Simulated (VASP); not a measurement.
# K3HO (Pm-3m) in VASP: single point with LDA

Aim: the single point of K3HO with LDA.

Everything below comes from runs of VASP 6.6.1. Logs are shortened: lines on timing, memory, paths and dates and some standing lists are left out, and cuts for length are marked.

### Step 1. The cell of the first run

It takes space group Pm-3m (No. 221, cubic). Conventional cell: a = 5.560 Å, b = 5.560 Å, c = 5.560 Å, α = 90.00°, β = 90.00°, γ = 90.00°. H (site symmetry m-3m) has 12 K at 3.93 Å and 8 O at 4.82 Å within 5.2 Å. Within 3.7 Å of O (site symmetry m-3m) lie 6 K at 2.78 Å. K (site symmetry 4/mmm) has 2 O at 2.78 Å within 3.7 Å.

### Step 2. Single point, LDA

File INCAR:

```
PREC = Accurate
ENCUT = 520
EDIFF = 1E-7
ISMEAR = 0
SIGMA = 0.05
LREAL = F
LASPH = T
NELM = 100
ALGO = Normal
ISIF = 2
LWAVE = F
LCHARG = T
GGA = CA
LELF = T
LVHAR = T
NBANDS = 25
```

File KPOINTS:

```
Automatic mesh
0
Gamma
  4 4 4
```

File POSCAR:

```
K3HO
1.0
    5.5600000000      0.0000000000      0.0000000000
    0.0000000000      5.5600000000      0.0000000000
    0.0000000000      0.0000000000      5.5600000000
H O K
1 1 3
Direct
    0.0000000000      0.0000000000      0.0000000000
    0.5000000000      0.5000000000      0.5000000000
    0.5000000000      0.5000000000      0.0000000000
    0.5000000000      0.0000000000      0.5000000000
    0.0000000000      0.5000000000      0.5000000000
```

Potentials or basis: VASP PAW LDA potentials, release 64 (H, O, K_sv).

Started as:

```bash
cat potpaw_LDA.64/H/POTCAR potpaw_LDA.64/O/POTCAR potpaw_LDA.64/K_sv/POTCAR > POTCAR
mpirun -np 1 vasp_std > vasp.out
```

OUTCAR:

```text
PREC = Accurate
   ENCUT = 520
   EDIFF = 1E-7
   ISMEAR = 0
   LREAL = F
   LASPH = T
   NELM = 100
   ISIF = 2
   GGA = CA

 ion  position               nearest neighbor table
   1  0.000  0.000  0.000-
   2  0.500  0.500  0.500-   3 2.78   4 2.78   5 2.78   3 2.78   4 2.78   5 2.78
   3  0.500  0.500  0.000-   2 2.78   2 2.78
   4  0.500  0.000  0.500-   2 2.78   2 2.78
   5  0.000  0.500  0.500-   2 2.78   2 2.78

  LATTYP: Found a simple cubic cell.
 ALAT       =     5.5600000000

  Lattice vectors:

 A1 = (   5.5600000000,   0.0000000000,   0.0000000000)
 A2 = (   0.0000000000,   5.5600000000,   0.0000000000)
 A3 = (   0.0000000000,   0.0000000000,   5.5600000000)

Analysis of symmetry for initial positions (statically):
=====================================================================
 Subroutine PRICEL returns:
 Original cell was already a primitive cell.

 Routine SETGRP: Setting up the symmetry group for a
 simple cubic supercell.

 Subroutine GETGRP returns: Found 48 space group operations
 (whereof 48 operations were pure point group operations)
 out of a pool of 48 trial point group operations.

The static configuration has the point symmetry O_h .

Analysis of symmetry for dynamics (positions and initial velocities):
=====================================================================
 Subroutine PRICEL returns:
 Original cell was already a primitive cell.

 Routine SETGRP: Setting up the symmetry group for a
 simple cubic supercell.

 Subroutine GETGRP returns: Found 48 space group operations
 (whereof 48 operations were pure point group operations)
 out of a pool of 48 trial point group operations.

The dynamic configuration has the point symmetry O_h .

 Subroutine INISYM returns: Found 48 space group operations
 (whereof 48 operations are pure point group operations),
 and found     1 'primitive' translations

----------------------------------------------------------------------------------------

                                     Primitive cell

  volume of cell :     171.8796

  direct lattice vectors                    reciprocal lattice vectors
     5.560000000  0.000000000  0.000000000     0.179856115  0.000000000  0.000000000
     0.000000000  5.560000000  0.000000000     0.000000000  0.179856115  0.000000000
     0.000000000  0.000000000  5.560000000     0.000000000  0.000000000  0.179856115

  length of vectors
     5.560000000  5.560000000  5.560000000     0.179856115  0.179856115  0.179856115

  position of ions in fractional coordinates (direct lattice)
     0.000000000  0.000000000  0.000000000
     0.500000000  0.500000000  0.500000000
     0.500000000  0.500000000  0.000000000
     0.500000000  0.000000000  0.500000000
     0.000000000  0.500000000  0.500000000

  ion indices of the primitive-cell ions
   primitive index   ion index
                 1           1
                 2           2
                 3           3
                 4           4
                 5           5

----------------------------------------------------------------------------------------

 KPOINTS: Automatic mesh

Automatic generation of k-mesh.
 Grid dimensions read from file:
 generate k-points for:    4    4    4

 Generating k-lattice:

  Cartesian coordinates                     Fractional coordinates (reciprocal lattice)
     0.044964029  0.000000000  0.000000000     0.250000000  0.000000000  0.000000000
     0.000000000  0.044964029  0.000000000     0.000000000  0.250000000  0.000000000
     0.000000000  0.000000000  0.044964029     0.000000000  0.000000000  0.250000000

  Length of vectors
     0.044964029  0.044964029  0.044964029

  Shift w.r.t. Gamma in fractional coordinates (k-lattice)
     0.000000000  0.000000000  0.000000000

 Subroutine IBZKPT returns following result:
 ===========================================

 Found     10 irreducible k-points:

 Following reciprocal coordinates:
            Coordinates               Weight
  0.000000  0.000000  0.000000      1.000000
  0.250000  0.000000  0.000000      6.000000
  0.500000  0.000000  0.000000      3.000000
  0.250000  0.250000  0.000000     12.000000
  0.500000  0.250000  0.000000     12.000000
  0.500000  0.500000  0.000000      3.000000
  0.250000  0.250000  0.250000      8.000000
  0.500000  0.250000  0.250000     12.000000
  0.500000  0.500000  0.250000      6.000000
  0.500000  0.500000  0.500000      1.000000
   k-points           NKPTS =     10   k-points in BZ     NKDIM =     10   number of bands    NBANDS=     25
   number of dos      NEDOS =    301   number of ions     NIONS =      5
   total plane-waves  NPLWV =  74088
   dimension x,y,z NGX =    42 NGY =   42 NGZ =   42
   dimension x,y,z NGXF=    84 NGYF=   84 NGZF=   84
   ions per type =               1   1   3
   NGX,Y,Z   is equivalent  to a cutoff of  12.56, 12.56, 12.56 a.u.
   NGXF,Y,Z  is equivalent  to a cutoff of  25.12, 25.12, 25.12 a.u.
 SYSTEM =  unknown system
   PREC   = accura    normal or accurate (medium, high low for compatibility)
   ISTART =      0    job   : 0-new  1-cont  2-samecut
   ICHARG =      2    charge: 1-file 2-atom 10-const
   ISPIN  =      1    spin polarized calculation?
   LNONCOLLINEAR =      F non collinear calculations
   LSORBIT =      F    spin-orbit coupling
   LASPH  =      T    aspherical Exc in radial PAW
   ENCUT  =  520.0 eV  38.22 Ry    6.18 a.u.  10.34 10.34 10.34*2*pi/ulx,y,z
   NELM   =    100;   NELMIN=  2; NELMDL= -5     # of ELM steps
   EDIFF  = 0.1E-06   stopping-criterion for ELM
   LREAL  =      F    real-space projection
   EDIFFG = 0.1E-05   stopping-criterion for IOM
   NSW    =      0    number of steps for IOM
   IBRION =     -1    ionic relax: 0-MD 1-quasi-New 2-CG
   NFREE  =      0    steps in history (QN), initial steepest desc. (CG)
   ISIF   =      2    stress and relaxation
   ISYM   =      2    0-nonsym 1-usesym 2-fastsym
   POTIM  = 0.5000    time-step for ionic-motion
   TEBEG  =    0.0;   TEEND  =   0.0 temperature during run
   PSTRESS=    0.0 pullay stress
   NELECT =      34.0000    total number of electrons
   NUPDOWN=      -1.0000    fix difference up-down
   EMIN   =  10.00;   EMAX   =-10.00  energy-range for DOS
   EFERMI =   0.00;   METHOD = LEGACY
   ISMEAR =     0;   SIGMA  =   0.05  broadening in eV -4-tet -1-fermi 0-gaus
   EFERMI_NEDOS =   21; number of points for ismear=-14 and -15
   IALGO  =     38    algorithm
   IMIX   =      4    mixing-type and parameters
     AMIX     =   0.40;   BMIX     =  1.00
     AMIX_MAG =   1.60;   BMIX_MAG =  1.00
  volume/ion in A,a.u.               =      34.38       231.98
  Fermi-wavevector in a.u.,A,eV,Ry     =   0.953878  1.802569 12.379723  0.909884
  Thomas-Fermi vector in A             =   2.082574
   LORBIT       =      0    0 simple, 1 ext, 2 COOP (PROOUT), +10 PAW based schemes
   GGA     = CA    functional components
   LHFCALC =     F    Hartree Fock is set to
   AEXX    =    0.0000 exact exchange contribution
   IVDW    =     0    specifies the selected vdW correction
   LEPSILON=     F    determine dielectric tensor
   LRPA    =     F    only Hartree local field effects (RPA)
 non-spin polarized calculation
 Gauss-broadening in eV      SIGMA  =   0.05
  energy-cutoff  :      520.00
  volume of cell :      171.88
 maximum number of plane-waves:      4680
 NGX is ok and might be reduce to    42
   NGX = 21   NGY = 21   NGZ = 21

 number of electron      33.9999985 magnetization

 Free energy of the ion-electron system (eV)
  ---------------------------------------------------
  ext. energy  EPLUGINS =         0.00000000
  ---------------------------------------------------
  free energy    TOTEN  =       -15.40143757 eV

  energy without entropy =      -15.40143757  energy(sigma->0) =      -15.40143757

 E-fermi :  -1.0149     XC(G=0):  -6.8022

 val. band max:       -1.2296632328   @ k =   0.0000   0.0000   0.0000
 cond. band min:       0.2463441019   @ k =   0.5000   0.0000   0.0000
 fundamental gap:      1.4760073346
 Fermi energy:        -1.0149413653

 k-point     1 :       0.0000    0.0000    0.0000
  band No.  band energies     occupation
      1     -31.0490      2.00000
      2     -31.0049      2.00000
      3     -31.0049      2.00000
      4     -15.2735      2.00000
      5     -14.9272      2.00000
      6     -14.9272      2.00000
[... 17 lines left out ...]
     24       3.8751      0.00000
     25       3.8751      0.00000

 k-point     2 :       0.2500    0.0000    0.0000
  band No.  band energies     occupation
      1     -31.0433      2.00000
      2     -31.0103      2.00000
      3     -31.0048      2.00000
      4     -15.4546      2.00000
      5     -14.9103      2.00000
      6     -14.9103      2.00000
[... 17 lines left out ...]
     24       4.4572      0.00000
     25       4.4662      0.00000

 k-point     3 :       0.5000    0.0000    0.0000
  band No.  band energies     occupation
      1     -31.0343      2.00000
      2     -31.0192      2.00000
      3     -31.0048      2.00000
      4     -15.5786      2.00000
      5     -14.8910      2.00000
      6     -14.8843      2.00000
[... 17 lines left out ...]
     24       4.2837      0.00000
     25       4.9857      0.00000

 k-point     4 :       0.2500    0.2500    0.0000
  band No.  band energies     occupation
      1     -31.0383      2.00000
      2     -31.0120      2.00000
      3     -31.0079      2.00000
      4     -15.5932      2.00000
      5     -14.9254      2.00000
      6     -14.8952      2.00000
[... 17 lines left out ...]
     24       4.4052      0.00000
     25       4.5260      0.00000

 k-point     5 :       0.5000    0.2500    0.0000
  band No.  band energies     occupation
      1     -31.0298      2.00000
      2     -31.0191      2.00000
      3     -31.0090      2.00000
      4     -15.7003      2.00000
      5     -14.9437      2.00000
      6     -14.8719      2.00000
[... 17 lines left out ...]
     24       4.1279      0.00000
     25       4.4365      0.00000

 k-point     6 :       0.5000    0.5000    0.0000
  band No.  band energies     occupation
      1     -31.0194      2.00000
      2     -31.0191      2.00000
      3     -31.0191      2.00000
      4     -15.7985      2.00000
      5     -14.9746      2.00000
      6     -14.8657      2.00000
[... 17 lines left out ...]
     24       4.2831      0.00000
     25       4.4651      0.00000

 k-point     7 :       0.2500    0.2500    0.2500
  band No.  band energies     occupation
      1     -31.0340      2.00000
      2     -31.0119      2.00000
      3     -31.0119      2.00000
      4     -15.7110      2.00000
      5     -14.9317      2.00000
      6     -14.9156      2.00000
[... 17 lines left out ...]
     24       4.4818      0.00000
     25       4.4987      0.00000

 k-point     8 :       0.5000    0.2500    0.2500
  band No.  band energies     occupation
      1     -31.0266      2.00000
      2     -31.0191      2.00000
      3     -31.0119      2.00000
      4     -15.8072      2.00000
      5     -14.9478      2.00000
      6     -14.9349      2.00000
[... 17 lines left out ...]
     24       4.1412      0.00000
     25       4.4262      0.00000

 k-point     9 :       0.5000    0.5000    0.2500
  band No.  band energies     occupation
      1     -31.0192      2.00000
      2     -31.0190      2.00000
      3     -31.0190      2.00000
      4     -15.8971      2.00000
      5     -14.9740      2.00000
      6     -14.9406      2.00000
[... 17 lines left out ...]
     24       3.9631      0.00000
     25       4.8776      0.00000

 k-point    10 :       0.5000    0.5000    0.5000
  band No.  band energies     occupation
      1     -31.0189      2.00000
      2     -31.0189      2.00000
      3     -31.0189      2.00000
      4     -15.9818      2.00000
      5     -14.9734      2.00000
      6     -14.9734      2.00000
[... 17 lines left out ...]
     24       4.0870      0.00000
     25       5.0967      0.00000

------------------------ aborting loop because EDIFF is reached ----------------------------------------

  FORCE on cell =-STRESS in cart. coord.  units (eV):
  Direction    XX          YY          ZZ          XY          YZ          ZX
  --------------------------------------------------------------------------------------
  -------------------------------------------------------------------------------------
  Total       -4.0170938     -4.0170938     -4.0170938      0.0000000      0.0000000     -0.0000000
  in kB      -37.4453751    -37.4453751    -37.4453751      0.0000000      0.0000000     -0.0000000
  external PRESSURE =     -37.4453751 kB  Pullay stress =       0.0000000 kB

 VOLUME and BASIS-vectors are now :
 -----------------------------------------------------------------------------
  energy-cutoff  :      520.00
  volume of cell :      171.88
      direct lattice vectors                 reciprocal lattice vectors
     5.560000000  0.000000000  0.000000000     0.179856115  0.000000000  0.000000000
     0.000000000  5.560000000  0.000000000     0.000000000  0.179856115  0.000000000
     0.000000000  0.000000000  5.560000000     0.000000000  0.000000000  0.179856115

 POSITION                                       TOTAL-FORCE (eV/Angst)
 -----------------------------------------------------------------------------------
      0.00000      0.00000      0.00000         0.000000      0.000000      0.000000
      2.78000      2.78000      2.78000         0.000000      0.000000      0.000000
      2.78000      2.78000      0.00000         0.000000      0.000000      0.000000
      2.78000      0.00000      2.78000         0.000000      0.000000      0.000000
      0.00000      2.78000      2.78000         0.000000      0.000000      0.000000
 -----------------------------------------------------------------------------------
    total drift:                                0.000000     -0.000000     -0.000000

  FREE ENERGIE OF THE ION-ELECTRON SYSTEM (eV)
  ---------------------------------------------------
  free  energy   TOTEN  =       -15.4014375651 eV

  energy  without entropy=      -15.4014375651  energy(sigma->0) =      -15.40143757
```

Wall time 42 s (1 thread of Intel Xeon Platinum 8375C at 2.90GHz (Ice Lake), shared host); peak memory 0.22 GiB.

What came out:

| Quantity | Value |
| --- | --- |
| Free energy | -15.4014 eV |
| Pressure | -3.7 GPa |
| Band gap on the k mesh | 1.48 eV, indirect (least direct gap 1.53 eV) |
